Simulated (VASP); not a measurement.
Set up this calculation in VASP 6.6.1, as the native input.

| Quantity | Value |
| --- | --- |
| Task | single point |
| Functional | PBE0 |
| Potentials or basis | VASP PAW PBE potentials, release 64 (Se, Zn) |
| Cutoff | 520 eV |
| k mesh | 4 × 4 × 4 |
| Occupations | fermi-dirac, width 0.05 eV |
| Spin | no spin polarisation |
| Dipole correction | no |
| Grid for exact exchange (PRECFOCK) | Normal |
| Further INCAR settings | ALGO = Normal; EDIFF = 1e-07; NBANDS = 16 |
| Share of exact exchange | 0.25 |

Crystal: ZnSe.

```
CELL_PARAMETERS angstrom
0.00000 2.79550 2.79550
2.79550 0.00000 2.79550
2.79550 2.79550 0.00000
ATOMIC_POSITIONS crystal
Se 0.75000 0.75000 0.75000
Zn 0.00000 0.00000 0.00000
```

These files were run (other wordings do the same):

POSCAR

```
ZnSe
1.0
    0.0000000000      2.7955007105      2.7955007105
    2.7955007105      0.0000000000      2.7955007105
    2.7955007105      2.7955007105      0.0000000000
Se Zn
1 1
Direct
    0.7500000000      0.7500000000      0.7500000000
    0.0000000000      0.0000000000      0.0000000000
```

INCAR.step1

```
  ALGO = Normal
  EDIFF = 1E-5
  ENCUT = 520
  GGA = PE
  ISIF = 2
  ISMEAR = -1
  LASPH = True
  LCHARG = False
  LREAL = False
  LWAVE = True
  NBANDS = 16
  NELM = 100
  PREC = Accurate
  SIGMA = 0.05
```

INCAR.step2

```
  AEXX = 0.25
  ALGO = Normal
  EDIFF = 1E-7
  ENCUT = 520
  GGA = PE
  ISIF = 2
  ISMEAR = -1
  ISTART = 1
  LASPH = True
  LCHARG = False
  LHFCALC = True
  LREAL = False
  LWAVE = False
  NBANDS = 16
  NELM = 100
  PREC = Accurate
  PRECFOCK = Normal
  SIGMA = 0.05
```

KPOINTS

```
k-points
0
Gamma
  4 4 4
```

Potentials or basis: VASP PAW PBE potentials, release 64 (Se, Zn).

The run is started by

```sh
$ cat potpaw_PBE.64/Se/POTCAR potpaw_PBE.64/Zn/POTCAR > POTCAR
$ cp INCAR.step1 INCAR
$ mpirun -np 1 vasp_std > vasp.out
$ cp INCAR.step2 INCAR
$ mpirun -np 1 vasp_std > vasp.out
```

Results of the run:

```yaml
Pressure: 4.2 GPa
Band_gap_on_the_k_mesh: 3.33 eV
```

Caveat: the k points lie up to 0.49 Å⁻¹ apart; the PAW data sets were made with another functional, which shifts forces and pressure a little.

Wall time 5.1 min on 1 thread of Intel(R) Xeon(R) Platinum 8488C (Sapphire Rapids), with other jobs on the host, peak memory 0.17 GiB.
